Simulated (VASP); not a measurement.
La2MgGeO6, 10 atoms in the cell. Symmetry: R3, No. 146, trigonal system. Conventional cell: a = 5.495 Å, b = 5.495 Å, c = 13.287 Å, α = 90.00°, β = 90.00°, γ = 120.00°. Within 3.4 Å of La (site symmetry 3) lie 12 O at 2.43 to 3.07 Å and 4 Mg at 3.30 to 3.37 Å and 4 Ge at 3.31 to 3.36 Å. La (site symmetry 3) has 12 O at 2.48 to 3.02 Å and 4 Mg at 3.30 to 3.37 Å and 4 Ge at 3.34 to 3.39 Å within 3.4 Å. Ge (site symmetry 3) has 6 O at 1.85 to 1.86 Å within 2.5 Å. Mg (site symmetry 3) has 6 O at 2.03 to 2.08 Å within 2.7 Å. Within 3.1 Å of O (site symmetry 1) lie 1 Ge at 1.85 Å and 1 Mg at 2.03 Å and 4 La at 2.48 to 3.02 Å and 8 O at 2.55 to 2.92 Å. Within 3.1 Å of O (site symmetry 1) lie 1 Ge at 1.86 Å and 1 Mg at 2.08 Å and 4 La at 2.43 to 3.07 Å and 8 O at 2.55 to 2.97 Å. 

* Program: VASP 6.6.1
* Task: single point
* Functional: r2SCAN
* Potentials or basis: VASP PAW PBE potentials, release 64 (La, Ge_d, Mg, O)
* Cutoff: 520 eV
* k mesh: 4 × 4 × 4
* Occupations: fermi-dirac, width 0.1 eV
* Spin: no spin polarisation
* Dipole correction: no
* Further INCAR settings: ALGO = Normal; EDIFF = 1e-06; NBANDS = 48

Potentials or basis: VASP PAW PBE potentials, release 64 (La, Ge_d, Mg, O).

Command:

```sh
$ cat potpaw_PBE.64/La/POTCAR potpaw_PBE.64/Ge_d/POTCAR potpaw_PBE.64/Mg/POTCAR potpaw_PBE.64/O/POTCAR > POTCAR
$ cp INCAR.step1 INCAR
$ mpirun -np 1 vasp_std > vasp.out
$ cp INCAR.step2 INCAR
$ mpirun -np 1 vasp_std > vasp.out
```

Hardware: 1 thread of Intel Xeon 8259CL (shared host).

Q: Estimate the wall time of this run.

A: Run time: 17 min on 1 thread of Intel Xeon 8259CL (shared host), peak memory 0.31 GiB. Counts: k points 14.
